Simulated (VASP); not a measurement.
Runs of VASP 6.6.1 on Mg2PbN2. The structure is that of space group P-3m1 (No. 164), or close to it. The cells are those of the table. 

```csv
cell,k mesh,gap on the mesh (eV),pressure (GPa),largest force (eV/Å)
"a = 3.627, b = 3.627, c = 6.697 Å, angles 90.0, 90.0, 120.0°, 5 atoms",7 × 7 × 4,0.10,-2.1,0.06
"a = 3.627, b = 3.627, c = 6.500 Å, angles 90.0, 90.0, 120.0°, 5 atoms",7 × 7 × 4,(a),0.5,0.03
"a = 3.627, b = 3.627, c = 6.566 Å, angles 90.0, 90.0, 120.0°, 5 atoms",9 × 9 × 4,0.09,-0.5,0.01
"a = 3.627, b = 3.627, c = 6.632 Å, angles 90.0, 90.0, 120.0°, 5 atoms",7 × 7 × 4,0.12,(b),0.04
"a = 3.627, b = 3.627, c = 6.435 Å, angles 90.0, 90.0, 120.0°, 5 atoms",7 × 7 × 4,0.20,1.5,0.07
```

Alike in all rows: task single point; level PBE; potentials or basis VASP PAW PBE potentials, release 64 (Pb_d, Mg, N); no spin polarisation; cutoff (eV) 600; smearing fermi-dirac 0.05 eV.

Q: Estimate the missing entries.

A: (a) 0.17; (b) -1.3.

Caveats: spin-orbit coupling is left out, which moves the levels of the heavy elements; the smearing spreads over this small gap (at least some runs).

A k mesh can miss the band edges, and the runs leave out spin-orbit coupling on Pb.

Time and hardware: 5 timed runs behind this (PBE single point; inputs of 5 atoms) took 35 s to 2.1 min of wall time each (median 59 s), on one MPI rank of Intel Xeon (Emerald Rapids) or Intel Xeon 8481C. Launch command: `mpirun -np 1 vasp_std > vasp.out`. The hosts were shared, so the times are rough.
